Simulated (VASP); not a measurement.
# WSeS in VASP: single point with PBEsol

Aim: the single point of WSeS with PBEsol.

Everything below comes from runs of VASP 6.6.1. Logs are shortened: lines on timing, memory, paths and dates and some standing lists are left out, and cuts for length are marked.

### Step 1. The cell of the first run

The cell holds a slab with vacuum, 3 atoms: a = 3.202 Å, b = 3.202 Å, c = 24.540 Å, α = 90.00°, β = 90.00°, γ = 120.00°.

### Step 2. Single point, PBEsol

INCAR

```
SYSTEM = WSeS
PREC = Accurate ; ENCUT = 400
EDIFF = 1E-6 ; ISMEAR = 0
SIGMA = 0.04 ; LREAL = .FALSE.
LASPH = .TRUE. ; NELM = 120
ALGO = Normal ; ISIF = 2
LWAVE = .FALSE. ; LCHARG = .FALSE.
LDIPOL = .TRUE. ; IDIPOL = 3
DIPOL = 0.5 0.5 0.628 ; GGA = PS
NBANDS = 20 ; GGA_COMPAT = .FALSE.
NELMDL = -8
```

KPOINTS

```
Automatic mesh
0
G
  12 12 1
  0 0 0
```

POSCAR

```
WSeS
1.0
    3.2015142429      0.0000000000      0.0000000000
   -1.6007571215      2.7725926649      0.0000000000
    0.0000000000      0.0000000000     24.5400000000
S W Se
1 1 1
Direct
    0.0000000000      0.0000000000      0.5628514794
    0.3333333333      0.6666666667      0.6256279385
    0.0000000000      0.0000000000      0.6952874581
```

Potentials or basis: VASP PAW PBE potentials, release 64 (S, W_sv, Se).

Command:

```bash
> cat potpaw_PBE.64/S/POTCAR potpaw_PBE.64/W_sv/POTCAR potpaw_PBE.64/Se/POTCAR > POTCAR
> mpirun -np 1 vasp_std > vasp.out
```

OUTCAR:

```text
SYSTEM = WSeS
   PREC = Accurate
   ENCUT = 400
   EDIFF = 1E-6
   ISMEAR = 0
   LREAL = .FALSE.
   LASPH = .TRUE.
   NELM = 120
   ISIF = 2
   GGA = PS
   NELMDL = -8

 ion  position               nearest neighbor table
   1  0.000  0.000  0.563-   2 2.41   2 2.41   2 2.41
   2  0.333  0.667  0.626-   1 2.41   1 2.41   1 2.41   3 2.52   3 2.52   3 2.52
   3  0.000  0.000  0.695-   2 2.52   2 2.52   2 2.52

  LATTYP: Found a hexagonal cell.
 ALAT       =     3.2015142429
 C/A-ratio  =     7.6651228569

  Lattice vectors:

 A1 = (   3.2015142429,   0.0000000000,   0.0000000000)
 A2 = (  -1.6007571215,   2.7725926649,   0.0000000000)
 A3 = (   0.0000000000,   0.0000000000,  24.5400000000)

Analysis of symmetry for initial positions (statically):
=====================================================================
 Subroutine PRICEL returns:
 Original cell was already a primitive cell.

 Routine SETGRP: Setting up the symmetry group for a
 hexagonal supercell.

 Subroutine GETGRP returns: Found  6 space group operations
 (whereof  6 operations were pure point group operations)
 out of a pool of 24 trial point group operations.

The static configuration has the point symmetry C_3v.

Analysis of symmetry for dynamics (positions and initial velocities):
=====================================================================
 Subroutine PRICEL returns:
 Original cell was already a primitive cell.

 Routine SETGRP: Setting up the symmetry group for a
 hexagonal supercell.

 Subroutine GETGRP returns: Found  6 space group operations
 (whereof  6 operations were pure point group operations)
 out of a pool of 24 trial point group operations.

The dynamic configuration has the point symmetry C_3v.

 Subroutine INISYM returns: Found  6 space group operations
 (whereof  6 operations are pure point group operations),
 and found     1 'primitive' translations

----------------------------------------------------------------------------------------

                                     Primitive cell

  volume of cell :     217.8292

  direct lattice vectors                    reciprocal lattice vectors
     3.201514243  0.000000000  0.000000000     0.312352195  0.180336624  0.000000000
    -1.600757122  2.772592665  0.000000000     0.000000000  0.360673247  0.000000000
     0.000000000  0.000000000 24.540000000     0.000000000  0.000000000  0.040749796

  length of vectors
     3.201514243  3.201514243 24.540000000     0.360673247  0.360673247  0.040749796

  position of ions in fractional coordinates (direct lattice)
     0.000000000  0.000000000  0.562851479
     0.333333333  0.666666667  0.625627939
     0.000000000  0.000000000  0.695287458

  ion indices of the primitive-cell ions
   primitive index   ion index
                 1           1
                 2           2
                 3           3

----------------------------------------------------------------------------------------

 KPOINTS: Automatic mesh

Automatic generation of k-mesh.
 Grid dimensions read from file:
 generate k-points for:   12   12    1

 Generating k-lattice:

  Cartesian coordinates                     Fractional coordinates (reciprocal lattice)
     0.026029350  0.015028052  0.000000000     0.083333333  0.000000000  0.000000000
     0.000000000  0.030056104  0.000000000     0.000000000  0.083333333  0.000000000
     0.000000000  0.000000000  0.040749796     0.000000000  0.000000000  1.000000000

  Length of vectors
     0.030056104  0.030056104  0.040749796

  Shift w.r.t. Gamma in fractional coordinates (k-lattice)
     0.000000000  0.000000000  0.000000000

 Subroutine IBZKPT returns following result:
 ===========================================

 Found     19 irreducible k-points:

 Following reciprocal coordinates:
            Coordinates               Weight
  0.000000  0.000000  0.000000      1.000000
  0.083333  0.000000  0.000000      6.000000
  0.166667  0.000000  0.000000      6.000000
  0.250000  0.000000  0.000000      6.000000
  0.333333  0.000000  0.000000      6.000000
  0.416667  0.000000  0.000000      6.000000
[... 11 lines left out ...]
  0.333333  0.250000  0.000000     12.000000
  0.333333  0.333333  0.000000      2.000000
   k-points           NKPTS =     19   k-points in BZ     NKDIM =     19   number of bands    NBANDS=     20
   number of dos      NEDOS =    301   number of ions     NIONS =      3
   total plane-waves  NPLWV =  92160
   dimension x,y,z NGX =    24 NGY =   24 NGZ =  160
   dimension x,y,z NGXF=    48 NGYF=   48 NGZF=  320
   ions per type =               1   1   1
   NGX,Y,Z   is equivalent  to a cutoff of  12.46, 12.46, 10.84 a.u.
   NGXF,Y,Z  is equivalent  to a cutoff of  24.93, 24.93, 21.68 a.u.
 SYSTEM =  WSeS
   PREC   = accura    normal or accurate (medium, high low for compatibility)
   ISTART =      0    job   : 0-new  1-cont  2-samecut
   ICHARG =      2    charge: 1-file 2-atom 10-const
   ISPIN  =      1    spin polarized calculation?
   LNONCOLLINEAR =      F non collinear calculations
   LSORBIT =      F    spin-orbit coupling
   LASPH  =      T    aspherical Exc in radial PAW
   ENCUT  =  400.0 eV  29.40 Ry    5.42 a.u.   5.22  5.22 40.02*2*pi/ulx,y,z
   NELM   =    120;   NELMIN=  2; NELMDL= -8     # of ELM steps
   EDIFF  = 0.1E-05   stopping-criterion for ELM
   LREAL  =      F    real-space projection
   EDIFFG = 0.1E-04   stopping-criterion for IOM
   NSW    =      0    number of steps for IOM
   IBRION =     -1    ionic relax: 0-MD 1-quasi-New 2-CG
   NFREE  =      0    steps in history (QN), initial steepest desc. (CG)
   ISIF   =      2    stress and relaxation
   ISYM   =      2    0-nonsym 1-usesym 2-fastsym
   POTIM  = 0.5000    time-step for ionic-motion
   TEBEG  =    0.0;   TEEND  =   0.0 temperature during run
   PSTRESS=    0.0 pullay stress
   NELECT =      26.0000    total number of electrons
   NUPDOWN=      -1.0000    fix difference up-down
   EMIN   =  10.00;   EMAX   =-10.00  energy-range for DOS
   EFERMI =   0.00;   METHOD = LEGACY
   ISMEAR =     0;   SIGMA  =   0.04  broadening in eV -4-tet -1-fermi 0-gaus
   EFERMI_NEDOS =   21; number of points for ismear=-14 and -15
   IALGO  =     38    algorithm
   IMIX   =      4    mixing-type and parameters
     AMIX     =   0.40;   BMIX     =  1.00
     AMIX_MAG =   1.60;   BMIX_MAG =  1.00
  volume/ion in A,a.u.               =      72.61       489.99
  Fermi-wavevector in a.u.,A,eV,Ry     =   0.806047  1.523209  8.839874  0.649712
  Thomas-Fermi vector in A             =   1.914407
   LORBIT       =      0    0 simple, 1 ext, 2 COOP (PROOUT), +10 PAW based schemes
   GGA     = PS    functional components
   LHFCALC =     F    Hartree Fock is set to
   AEXX    =    0.0000 exact exchange contribution
   IVDW    =     0    specifies the selected vdW correction
   LEPSILON=     F    determine dielectric tensor
   LRPA    =     F    only Hartree local field effects (RPA)
 non-spin polarized calculation
 Gauss-broadening in eV      SIGMA  =   0.04
  energy-cutoff  :      400.00
  volume of cell :      217.83
 maximum number of plane-waves:      4000
 NGX is ok and might be reduce to    24
   NGX = 11   NGY = 11   NGZ = 81

 dipolmoment           0.000000      0.000000      0.000017 electrons x Angstroem

 number of electron      26.0000006 magnetization

 dipolmoment           0.000000      0.000000     -0.033275 electrons x Angstroem

 Free energy of the ion-electron system (eV)
  ---------------------------------------------------
  ext. energy  EPLUGINS =         0.00000000
  ---------------------------------------------------
  free energy    TOTEN  =       -24.21231182 eV

  energy without entropy =      -24.21231182  energy(sigma->0) =      -24.21231182

 E-fermi :  -2.0917     XC(G=0):  -3.2581

 val. band max:       -2.3848409776   @ k =   0.3333   0.3333   0.0000
 cond. band min:      -0.5777898093   @ k =   0.1667   0.1667   0.0000
 fundamental gap:      1.8070511683
 Fermi energy:        -2.0917174236

 k-point     1 :       0.0000    0.0000    0.0000
  band No.  band energies     occupation
      1     -76.2801      2.00000
      2     -40.5564      2.00000
      3     -40.3745      2.00000
      4     -40.3745      2.00000
      5     -17.3190      2.00000
      6     -15.7545      2.00000
[... 12 lines left out ...]
     19       2.8770      0.00000
     20       3.0721      0.00000

 k-point     2 :       0.0833    0.0000    0.0000
  band No.  band energies     occupation
      1     -76.2790      2.00000
      2     -40.5524      2.00000
      3     -40.3960      2.00000
      4     -40.3795      2.00000
      5     -17.2041      2.00000
      6     -15.7022      2.00000
[... 12 lines left out ...]
     19       3.1476      0.00000
     20       3.2163      0.00000

 k-point     3 :       0.1667    0.0000    0.0000
  band No.  band energies     occupation
      1     -76.2762      2.00000
      2     -40.5415      2.00000
      3     -40.4545      2.00000
      4     -40.3932      2.00000
      5     -16.8751      2.00000
      6     -15.5534      2.00000
[... 12 lines left out ...]
     19       3.5921      0.00000
     20       3.6489      0.00000

 k-point     4 :       0.2500    0.0000    0.0000
  band No.  band energies     occupation
      1     -76.2723      2.00000
      2     -40.5334      2.00000
      3     -40.5265      2.00000
      4     -40.4118      2.00000
      5     -16.3799      2.00000
      6     -15.3335      2.00000
[... 314 lines left out ...]
 k-point    18 :       0.3333    0.2500    0.0000
  band No.  band energies     occupation
      1     -76.2631      2.00000
      2     -40.6340      2.00000
      3     -40.5398      2.00000
      4     -40.4912      2.00000
      5     -14.8859      2.00000
      6     -14.6620      2.00000
[... 12 lines left out ...]
     19       5.1474      0.00000
     20       6.4854      0.00000

 k-point    19 :       0.3333    0.3333    0.0000
  band No.  band energies     occupation
      1     -76.2626      2.00000
      2     -40.6091      2.00000
      3     -40.5778      2.00000
      4     -40.4892      2.00000
      5     -14.7908      2.00000
      6     -14.6071      2.00000
[... 12 lines left out ...]
     19       4.5259      0.00000
     20       6.7743      0.00000

------------------------ aborting loop because EDIFF is reached ----------------------------------------

 vacuum level on the upper side and lower side of the slab       (xc-potential included)        -0.361         0.322

  FORCE on cell =-STRESS in cart. coord.  units (eV):
  Direction    XX          YY          ZZ          XY          YZ          ZX
  --------------------------------------------------------------------------------------
  -------------------------------------------------------------------------------------
  Total        0.1731530      0.1731530     -0.0711772     -0.0000000      0.0000000     -0.0000000
  in kB        1.2735752      1.2735752     -0.5235224     -0.0000000      0.0000000     -0.0000000
  external PRESSURE =       0.6745427 kB  Pullay stress =       0.0000000 kB

 VOLUME and BASIS-vectors are now :
 -----------------------------------------------------------------------------
  energy-cutoff  :      400.00
  volume of cell :      217.83
      direct lattice vectors                 reciprocal lattice vectors
     3.201514243  0.000000000  0.000000000     0.312352195  0.180336624  0.000000000
    -1.600757122  2.772592665  0.000000000     0.000000000  0.360673247  0.000000000
     0.000000000  0.000000000 24.540000000     0.000000000  0.000000000  0.040749796

 POSITION                                       TOTAL-FORCE (eV/Angst)
 -----------------------------------------------------------------------------------
      0.00000      0.00000     13.81238         0.000000     -0.000000      0.068445
     -0.00000      1.84840     15.35291        -0.000000      0.000000     -0.104037
      0.00000      0.00000     17.06235         0.000000     -0.000000      0.035593
 -----------------------------------------------------------------------------------
    total drift:                                0.000000     -0.000000      0.000038

  FREE ENERGIE OF THE ION-ELECTRON SYSTEM (eV)
  ---------------------------------------------------
  free  energy   TOTEN  =       -24.2123118158 eV

  energy  without entropy=      -24.2123118158  energy(sigma->0) =      -24.21231182

 vacuum level on the upper side and lower side of the slab         2.637         3.323
```

It took 96 s on 1 thread of Intel Xeon 8481C, shared host; peak memory 0.32 GiB.

What came out:

| Quantity | Value |
| --- | --- |
| Free energy | -24.2123 eV |
| Largest force | 0.104 eV/Å |
| Band gap on the k mesh | 1.81 eV (least direct gap 1.86 eV) |

Forces on the atoms (eV/Å):
```
S    0.000  0.000  0.068
W    0.000  0.000 -0.104
Se   0.000  0.000  0.036
```

Levels at points of the mesh, in eV from the valence-band top:
| k point | band 9 | band 10 | band 11 | band 12 | band 13 | band 14 | band 15 | band 16 | band 17 | band 18 |
| --- | --- | --- | --- | --- | --- | --- | --- | --- | --- | --- |
| (0.00, 0.00, 0.00) | -2.66 | -2.33 | -1.20 | -1.20 | -0.19 | 3.04 | 3.04 | 3.33 | 3.33 | 4.55 |
| (0.50, 0.00, 0.00) | -4.33 | -3.21 | -2.20 | -0.95 | -0.91 | 2.82 | 3.09 | 3.92 | 4.71 | 4.92 |

Caveat: the PAW data sets were made with another functional, which shifts forces and pressure a little; spin-orbit coupling is left out, which moves the levels of the heavy elements.
